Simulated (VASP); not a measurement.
# ZnO (P6_3mc) in VASP: single point with PBEsol

Aim: the single point of ZnO with PBEsol.

All numbers are computed with VASP 6.6.1; they aren't measurements. Logs are shortened: lines on timing, memory, paths and dates and some standing lists are left out, and cuts for length are marked.

## 1. The cell of the first run

Symmetry: P6_3mc, No. 186, hexagonal system. Conventional cell: a = 3.231 Å, b = 3.231 Å, c = 5.214 Å, α = 90.00°, β = 90.00°, γ = 120.00°. Within 2.6 Å of Zn (site symmetry 3m) lie 4 O at 1.97 to 1.98 Å. O (site symmetry 3m) has 4 Zn at 1.97 to 1.98 Å within 2.6 Å.

## 2. Single point, PBEsol

INCAR reads:

```
PREC = Accurate
ENCUT = 1340
EDIFF = 1E-6
ISMEAR = 0
SIGMA = 0.02
LREAL = F
LASPH = T
NELM = 120
ALGO = Normal
ISIF = 2
LWAVE = F
LCHARG = F
GGA = PS
NBANDS = 26
GGA_COMPAT = F
```

KPOINTS reads:

```
regular mesh
0
Gamma
  9 9 6
```

POSCAR reads:

```
ZnO
1.0
    3.2305167399      0.0000000000      0.0000000000
   -1.6152583699      2.7977095641      0.0000000000
    0.0000000000      0.0000000000      5.2139362460
Zn O
2 2
Direct
    0.6666666667      0.3333333333      0.5006385768
    0.3333333333      0.6666666667      0.0006385768
    0.6666666667      0.3333333333      0.8796714232
    0.3333333333      0.6666666667      0.3796714232
```

Potentials or basis: VASP PAW PBE potentials, release 64 (Zn, O_h).

Command:

```bash
> cat potpaw_PBE.64/Zn/POTCAR potpaw_PBE.64/O_h/POTCAR > POTCAR
> mpirun -np 1 vasp_std > vasp.out
```

OUTCAR:

```text
PREC = Accurate
   ENCUT = 1340
   EDIFF = 1E-6
   ISMEAR = 0
   LREAL = F
   LASPH = T
   NELM = 120
   ISIF = 2
   GGA = PS

 ion  position               nearest neighbor table
   1  0.667  0.333  0.501-   4 1.97   4 1.97   4 1.97   3 1.98
   2  0.333  0.667  0.001-   3 1.97   3 1.97   3 1.97   4 1.98
   3  0.667  0.333  0.880-   2 1.97   2 1.97   2 1.97   1 1.98
   4  0.333  0.667  0.380-   1 1.97   1 1.97   1 1.97   2 1.98

  LATTYP: Found a hexagonal cell.
 ALAT       =     3.2305167399
 C/A-ratio  =     1.6139635439

  Lattice vectors:

 A1 = (   3.2305167399,   0.0000000000,   0.0000000000)
 A2 = (  -1.6152583699,   2.7977095641,   0.0000000000)
 A3 = (   0.0000000000,   0.0000000000,   5.2139362460)

Analysis of symmetry for initial positions (statically):
=====================================================================
 Subroutine PRICEL returns:
 Original cell was already a primitive cell.

 Routine SETGRP: Setting up the symmetry group for a
 hexagonal supercell.

 Subroutine GETGRP returns: Found 12 space group operations
 (whereof  6 operations were pure point group operations)
 out of a pool of 24 trial point group operations.

The static configuration has the point symmetry C_3v.
 The point group associated with its full space group is C_6v.

Analysis of symmetry for dynamics (positions and initial velocities):
=====================================================================
 Subroutine PRICEL returns:
 Original cell was already a primitive cell.

 Routine SETGRP: Setting up the symmetry group for a
 hexagonal supercell.

 Subroutine GETGRP returns: Found 12 space group operations
 (whereof  6 operations were pure point group operations)
 out of a pool of 24 trial point group operations.

The dynamic configuration has the point symmetry C_3v.
 The point group associated with its full space group is C_6v.

 Subroutine INISYM returns: Found 12 space group operations
 (whereof  6 operations are pure point group operations),
 and found     1 'primitive' translations

----------------------------------------------------------------------------------------

                                     Primitive cell

  volume of cell :      47.1238

  direct lattice vectors                    reciprocal lattice vectors
     3.230516740  0.000000000  0.000000000     0.309548001  0.178717622  0.000000000
    -1.615258370  2.797709564  0.000000000     0.000000000  0.357435244  0.000000000
     0.000000000  0.000000000  5.213936246     0.000000000  0.000000000  0.191793676

  length of vectors
     3.230516740  3.230516740  5.213936246     0.357435244  0.357435244  0.191793676

  position of ions in fractional coordinates (direct lattice)
     0.666666667  0.333333333  0.500638577
     0.333333333  0.666666667  0.000638577
     0.666666667  0.333333333  0.879671423
     0.333333333  0.666666667  0.379671423

  ion indices of the primitive-cell ions
   primitive index   ion index
                 1           1
                 2           2
                 3           3
                 4           4

----------------------------------------------------------------------------------------

 KPOINTS: regular mesh

Automatic generation of k-mesh.
 Grid dimensions read from file:
 generate k-points for:    9    9    6

 Generating k-lattice:

  Cartesian coordinates                     Fractional coordinates (reciprocal lattice)
     0.034394222  0.019857514  0.000000000     0.111111111 -0.000000000  0.000000000
     0.000000000  0.039715027  0.000000000     0.000000000  0.111111111  0.000000000
     0.000000000  0.000000000  0.031965613     0.000000000  0.000000000  0.166666667

  Length of vectors
     0.039715027  0.039715027  0.031965613

  Shift w.r.t. Gamma in fractional coordinates (k-lattice)
     0.000000000  0.000000000  0.000000000

 Subroutine IBZKPT returns following result:
 ===========================================

 Found     48 irreducible k-points:

 Following reciprocal coordinates:
            Coordinates               Weight
  0.000000  0.000000  0.000000      1.000000
  0.111111  0.000000  0.000000      6.000000
  0.222222 -0.000000  0.000000      6.000000
  0.333333  0.000000  0.000000      6.000000
  0.444444 -0.000000  0.000000      6.000000
  0.111111  0.111111  0.000000      6.000000
[... 16 lines left out ...]
  0.333333  0.222222  0.166667     24.000000
  0.333333  0.333333  0.166667      4.000000
 [... further k-points ...]
   k-points           NKPTS =     48   k-points in BZ     NKDIM =     48   number of bands    NBANDS=     26
   number of dos      NEDOS =    301   number of ions     NIONS =      4
   total plane-waves  NPLWV = 102400
   dimension x,y,z NGX =    40 NGY =   40 NGZ =   64
   dimension x,y,z NGXF=    80 NGYF=   80 NGZF=  128
   ions per type =               2   2
   NGX,Y,Z   is equivalent  to a cutoff of  20.58, 20.58, 20.41 a.u.
   NGXF,Y,Z  is equivalent  to a cutoff of  41.17, 41.17, 40.81 a.u.
 SYSTEM =  unknown system
   PREC   = accura    normal or accurate (medium, high low for compatibility)
   ISTART =      0    job   : 0-new  1-cont  2-samecut
   ICHARG =      2    charge: 1-file 2-atom 10-const
   ISPIN  =      1    spin polarized calculation?
   LNONCOLLINEAR =      F non collinear calculations
   LSORBIT =      F    spin-orbit coupling
   LASPH  =      T    aspherical Exc in radial PAW
   ENCUT  = 1340.0 eV  98.49 Ry    9.92 a.u.   9.64  9.64 15.56*2*pi/ulx,y,z
   NELM   =    120;   NELMIN=  2; NELMDL= -5     # of ELM steps
   EDIFF  = 0.1E-05   stopping-criterion for ELM
   LREAL  =      F    real-space projection
   EDIFFG = 0.1E-04   stopping-criterion for IOM
   NSW    =      0    number of steps for IOM
   IBRION =     -1    ionic relax: 0-MD 1-quasi-New 2-CG
   NFREE  =      0    steps in history (QN), initial steepest desc. (CG)
   ISIF   =      2    stress and relaxation
   ISYM   =      2    0-nonsym 1-usesym 2-fastsym
   POTIM  = 0.5000    time-step for ionic-motion
   TEBEG  =    0.0;   TEEND  =   0.0 temperature during run
   PSTRESS=    0.0 pullay stress
   NELECT =      36.0000    total number of electrons
   NUPDOWN=      -1.0000    fix difference up-down
   EMIN   =  10.00;   EMAX   =-10.00  energy-range for DOS
   EFERMI =   0.00;   METHOD = LEGACY
   ISMEAR =     0;   SIGMA  =   0.02  broadening in eV -4-tet -1-fermi 0-gaus
   EFERMI_NEDOS =   21; number of points for ismear=-14 and -15
   IALGO  =     38    algorithm
   IMIX   =      4    mixing-type and parameters
     AMIX     =   0.40;   BMIX     =  1.00
     AMIX_MAG =   1.60;   BMIX_MAG =  1.00
  volume/ion in A,a.u.               =      11.78        79.50
  Fermi-wavevector in a.u.,A,eV,Ry     =   1.496565  2.828098 30.473056  2.239706
  Thomas-Fermi vector in A             =   2.608565
   LORBIT       =      0    0 simple, 1 ext, 2 COOP (PROOUT), +10 PAW based schemes
   GGA     = PS    functional components
   LHFCALC =     F    Hartree Fock is set to
   AEXX    =    0.0000 exact exchange contribution
   IVDW    =     0    specifies the selected vdW correction
   LEPSILON=     F    determine dielectric tensor
   LRPA    =     F    only Hartree local field effects (RPA)
 non-spin polarized calculation
 Gauss-broadening in eV      SIGMA  =   0.02
  energy-cutoff  :     1340.00
  volume of cell :       47.12
 maximum number of plane-waves:      5299
 NGX is ok and might be reduce to    40

 number of electron      36.0000000 magnetization

 Free energy of the ion-electron system (eV)
  ---------------------------------------------------
  ext. energy  EPLUGINS =         0.00000000
  ---------------------------------------------------
  free energy    TOTEN  =       -19.42348167 eV

  energy without entropy =      -19.42348167  energy(sigma->0) =      -19.42348167

 E-fermi :   1.5613     XC(G=0): -11.2438

 val. band max:        1.4694861698   @ k =   0.0000   0.0000   0.0000
 cond. band min:       2.1615842640   @ k =   0.0000   0.0000   0.0000
 fundamental gap:      0.6920980942
 Fermi energy:         1.5612658457

 k-point     1 :       0.0000    0.0000    0.0000
  band No.  band energies     occupation
      1     -16.6571      2.00000
      2     -15.9018      2.00000
      3      -4.3373      2.00000
      4      -4.2978      2.00000
      5      -4.2978      2.00000
      6      -4.2531      2.00000
[... 18 lines left out ...]
     25      15.5891      0.00000
     26      15.5891      0.00000

 k-point     2 :       0.1111    0.0000    0.0000
  band No.  band energies     occupation
      1     -16.5863      2.00000
      2     -15.8703      2.00000
      3      -4.3869      2.00000
      4      -4.2580      2.00000
      5      -4.2311      2.00000
      6      -4.2114      2.00000
[... 18 lines left out ...]
     25      15.5555      0.00000
     26      15.7378      0.00000

 k-point     3 :       0.2222   -0.0000    0.0000
  band No.  band energies     occupation
      1     -16.3975      2.00000
      2     -15.7947      2.00000
      3      -4.5522      2.00000
      4      -4.2120      2.00000
      5      -4.1650      2.00000
      6      -4.0723      2.00000
[... 18 lines left out ...]
     25      14.8497      0.00000
     26      15.6960      0.00000

 k-point     4 :       0.3333    0.0000    0.0000
  band No.  band energies     occupation
      1     -16.1572      2.00000
      2     -15.7240      2.00000
      3      -4.6475      2.00000
      4      -4.2761      2.00000
      5      -4.0806      2.00000
      6      -3.8931      2.00000
[... 18 lines left out ...]
     25      14.8165      0.00000
     26      15.5254      0.00000

 k-point     5 :       0.4444   -0.0000    0.0000
  band No.  band energies     occupation
      1     -15.9680      2.00000
      2     -15.7039      2.00000
      3      -4.5950      2.00000
      4      -4.3691      2.00000
      5      -4.0414      2.00000
      6      -3.7139      2.00000
[... 18 lines left out ...]
     25      14.6206      0.00000
     26      15.6585      0.00000

 k-point     6 :       0.1111    0.1111    0.0000
  band No.  band energies     occupation
      1     -16.4564      2.00000
      2     -15.8167      2.00000
      3      -4.4721      2.00000
      4      -4.2788      2.00000
      5      -4.1521      2.00000
      6      -4.1203      2.00000
[... 427 lines left out ...]
 k-point    21 :       0.4444    0.1111    0.1667
  band No.  band energies     occupation
      1     -15.8950      2.00000
      2     -15.7178      2.00000
      3      -4.5523      2.00000
      4      -4.3871      2.00000
      5      -4.0427      2.00000
      6      -3.7545      2.00000
[... 18 lines left out ...]
     25      14.1891      0.00000
     26      15.3656      0.00000

 k-point    22 :       0.2222    0.2222    0.1667
  band No.  band energies     occupation
      1     -16.0167      2.00000
      2     -15.7241      2.00000
      3      -4.4784      2.00000
      4      -4.3852      2.00000
      5      -4.0038      2.00000
      6      -3.9616      2.00000
[... 18 lines left out ...]
     25      13.2746      0.00000
     26      16.5405      0.00000

 k-point    23 :       0.3333    0.2222    0.1667
  band No.  band energies     occupation
      1     -15.8618      2.00000
      2     -15.7179      2.00000
      3      -4.4073      2.00000
      4      -4.2147      2.00000
      5      -4.0344      2.00000
      6      -3.8436      2.00000
[... 18 lines left out ...]
     25      14.0586      0.00000
     26      15.6139      0.00000

 k-point    24 :       0.3333    0.3333    0.1667
  band No.  band energies     occupation
      1     -15.7624      2.00000
      2     -15.7624      2.00000
      3      -4.3319      2.00000
      4      -4.0630      2.00000
      5      -4.0630      2.00000
      6      -3.7342      2.00000
[... 18 lines left out ...]
     25      14.7292      0.00000
     26      15.8359      0.00000

 [... further k-points ...]

------------------------ aborting loop because EDIFF is reached ----------------------------------------

  FORCE on cell =-STRESS in cart. coord.  units (eV):
  Direction    XX          YY          ZZ          XY          YZ          ZX
  --------------------------------------------------------------------------------------
  -------------------------------------------------------------------------------------
  Total        0.2258383      0.2258383      0.2261196      0.0000000      0.0000000      0.0000000
  in kB        7.6783474      7.6783474      7.6879137      0.0000000      0.0000000      0.0000000
  external PRESSURE =       7.6815362 kB  Pullay stress =       0.0000000 kB

 VOLUME and BASIS-vectors are now :
 -----------------------------------------------------------------------------
  energy-cutoff  :     1340.00
  volume of cell :       47.12
      direct lattice vectors                 reciprocal lattice vectors
     3.230516740  0.000000000  0.000000000     0.309548001  0.178717622  0.000000000
    -1.615258370  2.797709564  0.000000000     0.000000000  0.357435244  0.000000000
     0.000000000  0.000000000  5.213936246     0.000000000  0.000000000  0.191793676

 POSITION                                       TOTAL-FORCE (eV/Angst)
 -----------------------------------------------------------------------------------
      1.61526      0.93257      2.61030         0.000000      0.000000      0.002214
     -0.00000      1.86514      0.00333         0.000000      0.000000      0.002214
      1.61526      0.93257      4.58655        -0.000000      0.000000     -0.002214
     -0.00000      1.86514      1.97958         0.000000     -0.000000     -0.002214
 -----------------------------------------------------------------------------------
    total drift:                               -0.000000      0.000000      0.000115

  FREE ENERGIE OF THE ION-ELECTRON SYSTEM (eV)
  ---------------------------------------------------
  free  energy   TOTEN  =       -19.4234816749 eV

  energy  without entropy=      -19.4234816749  energy(sigma->0) =      -19.42348167
```

Run time: 2.2 min. Hardware: 1 thread of AMD EPYC 9R45 (Zen 5), shared host; peak memory 0.4 GiB.

What came out:

```
Free energy            : -19.4235 eV
Pressure               : 0.8 GPa
Band gap on the k mesh : 0.69 eV
```

Forces on the atoms (eV/Å):
```
Zn   0.000  0.000  0.002
Zn   0.000  0.000  0.002
O    0.000  0.000 -0.002
O    0.000  0.000 -0.002
```

Levels at points of the mesh, in eV from the valence-band top:
| k point | band 15 | band 16 | band 17 | band 18 | band 19 | band 20 | band 21 | band 22 |
| --- | --- | --- | --- | --- | --- | --- | --- | --- |
| (0.00, 0.00, 0.00) | -0.81 | -0.09 | 0.00 | 0.00 | 0.69 | 5.16 | 8.10 | 12.83 |
| (0.00, 0.00, 0.50) | -0.40 | -0.40 | -0.40 | -0.40 | 3.38 | 3.38 | 9.96 | 9.96 |

Caveat: semilocal functionals underestimate gaps, and a narrow one can read as zero; the PAW data sets were made with another functional, which shifts forces and pressure a little.
